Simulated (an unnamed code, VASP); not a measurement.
## One calculation of La, two programs

Contents of INCAR:

```
SYSTEM = La
PREC = Accurate
ENCUT = 600
EDIFF = 1E-7
ISMEAR = 0
SIGMA = 0.1
LREAL = .FALSE.
LASPH = .TRUE.
NELM = 80
ALGO = Normal
ISIF = 3
LWAVE = .FALSE.
LCHARG = .FALSE.
GGA = PE
IBRION = 2
NSW = 90
EDIFFG = -0.04
```

The input KPOINTS:

```
regular mesh
0
G
  4 4 8
  0 0 0
```

Contents of POSCAR:

```
La
1.0
    5.3816527400      0.0000000000      0.0000000000
    0.0000000000      5.3816527400      0.0000000000
    0.0000000000      0.0000000000      2.4741718900
La
1
Direct
    0.5000000000      0.5000000000      0.0000000000
```

Input for the unnamed code:

```yaml
crystal:
  lattice:
    - [5.38165274, 0.0, 0.0]
    - [0.0, 5.38165274, 0.0]
    - [0.0, 0.0, 2.47417189]
  atoms:
    - { symbol: La, position: [0.5, 0.5, 0.0] }
basis:
  ecutwfc: 420
kpoints:
  mp_grid: { grid: [4, 4, 8] }
hamiltonian:
  xc: pbe
scf:
  occupations: { method: gaussian, width: 0.1 }
  lower_state_search: "off"
output:
  forces: true
  stress: true
  eigenvalues: true
relax:
  adjacent_minimum: "off"
  f_tol: 0.04
  max_steps: 70
  cell: { stress_tol: 0.4 }
```

Alike in both runs: task relaxation of cell and atoms; functional PBE; k mesh 4 × 4 × 8; occupations gaussian, width 0.1 eV; no spin polarisation.

|  | VASP | unnamed code |
| --- | --- | --- |
| version | VASP 6.6.1 | unnamed code |
| potentials or method | VASP PAW PBE potentials, release 64 (La), cutoff 600 eV | scalar-relativistic, plane waves, PAW |
| valence electrons in the cell | 11 | 11 |

```csv
,VASP,unnamed code,unnamed code less VASP
"gap on the k mesh at the Fermi level, each at its own relaxed structure (eV)",none,none,-
relaxed volume (Å³/atom),35.54,35.46,-0.079
relaxed length of the cell vector where the two differ most in proportion (Å),3.567,3.556,-0.0111
```

A gap of «none» marks a metal or a gap that the smearing closes.

Neither program's run includes spin-orbit coupling. Noted on VASP's run: the volume moved by over 15 %.

Run times:

- unnamed code: 42 s of wall time on 1 thread of an Intel Xeon Platinum 8488C (Sapphire Rapids), started by `dft run input.yaml --threads 1 --pin off --max-ram 2048MiB --backend cpu --events-out ev --progress --plain --runs-dir out`.

Each time is that of a single run on a shared host, so it is rough. The unnamed code's time covers its whole relaxation, of 16 steps. The unnamed code was a development build. These times show the scale of the cost.
